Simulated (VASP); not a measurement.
# DyY2O (C2/m) in VASP: single point with PBE

Aim: the single point of DyY2O with PBE.

All numbers are computed with VASP 6.6.1; they aren't measurements. Logs are shortened: lines on timing, memory, paths and dates and some standing lists are left out, and cuts for length are marked.

## (1) The cell of the first run

Symmetry: C2/m, No. 12, monoclinic system. Conventional cell: a = 5.601 Å, b = 5.579 Å, c = 6.875 Å, α = 90.00°, β = 113.88°, γ = 90.00°. Y (site symmetry 2/m) has 4 O at 2.79 to 2.80 Å and 2 Dy at 3.44 Å and 2 Y at 3.44 Å within 3.7 Å. Y (site symmetry 2/m) has 4 Dy at 2.79 to 2.80 Å and 2 O at 3.44 Å and 2 Y at 3.44 Å within 3.7 Å. Dy (site symmetry 2/m) has 6 Y at 2.79 to 3.44 Å and 2 O at 3.44 Å within 3.7 Å. Within 3.7 Å of O (site symmetry 2/m) lie 6 Y at 2.79 to 3.44 Å and 2 Dy at 3.44 Å.

The cell was generated, and may not be a known phase.

## (2) Single point, PBE

File INCAR:

```
  PREC = Accurate
  ENCUT = 600
  EDIFF = 1E-6
  ISMEAR = 0
  SIGMA = 0.2
  LREAL = F
  LASPH = T
  NELM = 200
  ALGO = Normal
  ISIF = 2
  LWAVE = F
  LCHARG = F
  GGA = PE
  NBANDS = 26
  GGA_COMPAT = F
  LMAXMIX = 6
```

File KPOINTS:

```
regular mesh
0
Gamma
  5 5 4
```

File POSCAR:

```
DyY2O
1.0
    2.7840198316     -2.7892777877     -0.3051267718
    2.7840198316      2.7892777877     -0.3051267718
   -2.1162893644      0.0000000000      6.5562797545
Y Dy O
2 1 1
Direct
    0.5000000000      0.5000000000      0.0000000000
    0.5000000000      0.5000000000      0.5000000000
    0.0000000000      0.0000000000      0.5000000000
    0.0000000000      0.0000000000      0.0000000000
```

Potentials or basis: VASP PAW PBE potentials, release 64 (Y_sv, Dy_3, O), 4f in core.

Started as:

```console
> cat potpaw_PBE.64/Y_sv/POTCAR potpaw_PBE.64/Dy_3/POTCAR potpaw_PBE.64/O/POTCAR > POTCAR
> mpirun -np 1 vasp_std > vasp.out
```

OUTCAR:

```text
PREC = Accurate
   ENCUT = 600
   EDIFF = 1E-6
   ISMEAR = 0
   LREAL = F
   LASPH = T
   NELM = 200
   ISIF = 2
   GGA = PE

 ion  position               nearest neighbor table
   1  0.500  0.500  0.000-   4 2.79   4 2.79   4 2.80   4 2.80   3 3.44   3 3.44   2 3.44   2 3.44

   2  0.500  0.500  0.500-   3 2.79   3 2.79   3 2.80   3 2.80   1 3.44   1 3.44
   3  0.000  0.000  0.500-   2 2.79   2 2.79   2 2.80   2 2.80   1 3.44   1 3.44
   4  0.000  0.000  0.000-   1 2.79   1 2.79   1 2.80   1 2.80

  Warning from LATTYP: Got some problem with cell dimensions!
  Tried to take original basis but could not verify dimensions!
  LATTYP: Found a base centered monoclinic cell.
 ALAT       =     5.6013815330
 B/A-ratio  =     0.9959249415
 C/A-ratio  =     1.2274300828
 COS(beta)  =    -0.4048406232

  Lattice vectors:

 A1 = (  -2.7840198316,   2.7892777877,   0.3051267718)
 A2 = (  -2.7840198316,  -2.7892777877,   0.3051267718)
 A3 = (   3.4517502988,   0.0000000000,   5.9460262109)

Analysis of symmetry for initial positions (statically):
=====================================================================
 Subroutine PRICEL returns:
 Original cell was already a primitive cell.

 Routine SETGRP: Setting up the symmetry group for a
 base centered monoclinic supercell.

 Subroutine GETGRP returns: Found  4 space group operations
 (whereof  4 operations were pure point group operations)
 out of a pool of  4 trial point group operations.

The static configuration has the point symmetry C_2h.

Analysis of symmetry for dynamics (positions and initial velocities):
=====================================================================
 Subroutine PRICEL returns:
 Original cell was already a primitive cell.

 Routine SETGRP: Setting up the symmetry group for a
 base centered monoclinic supercell.

 Subroutine GETGRP returns: Found  4 space group operations
 (whereof  4 operations were pure point group operations)
 out of a pool of  4 trial point group operations.

The dynamic configuration has the point symmetry C_2h.

 Subroutine INISYM returns: Found  4 space group operations
 (whereof  4 operations are pure point group operations),
 and found     1 'primitive' translations

----------------------------------------------------------------------------------------

                                     Primitive cell

[... 86 lines left out ...]
   ISTART =      0    job   : 0-new  1-cont  2-samecut
   ICHARG =      2    charge: 1-file 2-atom 10-const
   ISPIN  =      1    spin polarized calculation?
   LNONCOLLINEAR =      F non collinear calculations
   LSORBIT =      F    spin-orbit coupling
   LASPH  =      T    aspherical Exc in radial PAW
   ENCUT  =  600.0 eV  44.10 Ry    6.64 a.u.   7.89  7.89 13.76*2*pi/ulx,y,z
   NELM   =    200;   NELMIN=  2; NELMDL= -5     # of ELM steps
   EDIFF  = 0.1E-05   stopping-criterion for ELM
   LREAL  =      F    real-space projection
   EDIFFG = 0.1E-04   stopping-criterion for IOM
   NSW    =      0    number of steps for IOM
   IBRION =     -1    ionic relax: 0-MD 1-quasi-New 2-CG
   NFREE  =      0    steps in history (QN), initial steepest desc. (CG)
   ISIF   =      2    stress and relaxation
   ISYM   =      2    0-nonsym 1-usesym 2-fastsym
   POTIM  = 0.5000    time-step for ionic-motion
   TEBEG  =    0.0;   TEEND  =   0.0 temperature during run
   PSTRESS=    0.0 pullay stress
   NELECT =      37.0000    total number of electrons
   NUPDOWN=      -1.0000    fix difference up-down
   EMIN   =  10.00;   EMAX   =-10.00  energy-range for DOS
   EFERMI =   0.00;   METHOD = LEGACY
   ISMEAR =     0;   SIGMA  =   0.20  broadening in eV -4-tet -1-fermi 0-gaus
   EFERMI_NEDOS =   21; number of points for ismear=-14 and -15
   IALGO  =     38    algorithm
   IMIX   =      4    mixing-type and parameters
     AMIX     =   0.40;   BMIX     =  1.00
     AMIX_MAG =   1.60;   BMIX_MAG =  1.00
  volume/ion in A,a.u.               =      24.56       165.71
  Fermi-wavevector in a.u.,A,eV,Ry     =   1.182331  2.234282 19.019673  1.397907
  Thomas-Fermi vector in A             =   2.318587
   LORBIT       =      0    0 simple, 1 ext, 2 COOP (PROOUT), +10 PAW based schemes
   GGA     = PE    functional components
   LHFCALC =     F    Hartree Fock is set to
   AEXX    =    0.0000 exact exchange contribution
   IVDW    =     0    specifies the selected vdW correction
   LEPSILON=     F    determine dielectric tensor
   LRPA    =     F    only Hartree local field effects (RPA)
 non-spin polarized calculation
 Gauss-broadening in eV      SIGMA  =   0.20
  energy-cutoff  :      600.00
  volume of cell :       98.22
 maximum number of plane-waves:      3294
   NGX = 15   NGY = 15   NGZ = 27

 number of electron      37.0000002 magnetization

 Free energy of the ion-electron system (eV)
  ---------------------------------------------------
  ext. energy  EPLUGINS =         0.00000000
  ---------------------------------------------------
  free energy    TOTEN  =       -22.71312242 eV

  energy without entropy =      -22.63135739  energy(sigma->0) =      -22.67223990

 E-fermi :   3.3273     XC(G=0):  -9.8230

 val. band max:        3.3030632126   @ k =   0.4000   0.2000   0.2500
 cond. band min:       3.3349990481   @ k =   0.4000   0.0000   0.5000
 fundamental gap:      0.0319358355
 Fermi energy:         3.3272503429

 k-point     1 :       0.0000    0.0000    0.0000
  band No.  band energies     occupation
      1     -40.3287      2.00000
      2     -38.8265      2.00000
      3     -20.4357      2.00000
      4     -20.3935      2.00000
      5     -20.2733      2.00000
      6     -20.2484      2.00000
[... 685 lines left out ...]
     25       5.5577      0.00000
     26       6.4808      0.00000

 [... further k-points ...]
[... 5 lines left out ...]
  --------------------------------------------------------------------------------------
  -------------------------------------------------------------------------------------
  Total        0.2473766      0.1952559     -0.1363463      0.0000000      0.0000000     -0.1024434
  in kB        4.0351540      3.1849729     -2.2240517      0.0000000      0.0000000     -1.6710344
  external PRESSURE =       1.6653584 kB  Pullay stress =       0.0000000 kB

 VOLUME and BASIS-vectors are now :
 -----------------------------------------------------------------------------
  energy-cutoff  :      600.00
  volume of cell :       98.22
      direct lattice vectors                 reciprocal lattice vectors
     2.784019832 -2.789277788 -0.305126772     0.186183090 -0.179257872  0.060097694
     2.784019832  2.789277788 -0.305126772     0.186183090  0.179257872  0.060097694
    -2.116289364  0.000000000  6.556279755     0.017329781  0.000000000  0.158119371

 POSITION                                       TOTAL-FORCE (eV/Angst)
 -----------------------------------------------------------------------------------
      2.78402      0.00000     -0.30513         0.000000      0.000000      0.000000
      1.72588      0.00000      2.97301        -0.000000     -0.000000      0.000000
     -1.05814      0.00000      3.27814        -0.000000     -0.000000      0.000000
      0.00000      0.00000      0.00000        -0.000000     -0.000000      0.000000
 -----------------------------------------------------------------------------------
    total drift:                               -0.000000     -0.000000     -0.000000

  FREE ENERGIE OF THE ION-ELECTRON SYSTEM (eV)
  ---------------------------------------------------
  free  energy   TOTEN  =       -22.7131224159 eV

  energy  without entropy=      -22.6313573903  energy(sigma->0) =      -22.67223990
```

It took 80 s on 1 thread of Intel Xeon Platinum 8488C (Sapphire Rapids), shared host; peak memory 0.32 GiB.

What came out:

```
Free energy            : -22.7131 eV
Pressure               : 0.2 GPa
Band gap on the k mesh : zero (an odd number of electrons rules out a gap without spin polarisation)
```

Stress tensor (GPa, compression positive):
```
 0.40  0.00 -0.17
 0.00  0.32  0.00
-0.17  0.00 -0.22
```

Caveat: spin-orbit coupling is left out, which moves the levels of the heavy elements; the 4f electrons are frozen in the core, so they carry no moment and show no levels; an odd number of electrons without spin polarisation forces a metal; a magnetic or distorted state may lie lower; the run has no spin polarisation. Spin polarisation is off, so any magnetic state and its effect on volume and gap are missing.

The gap in the log of VASP goes by the Fermi energy; the results here count the filled bands.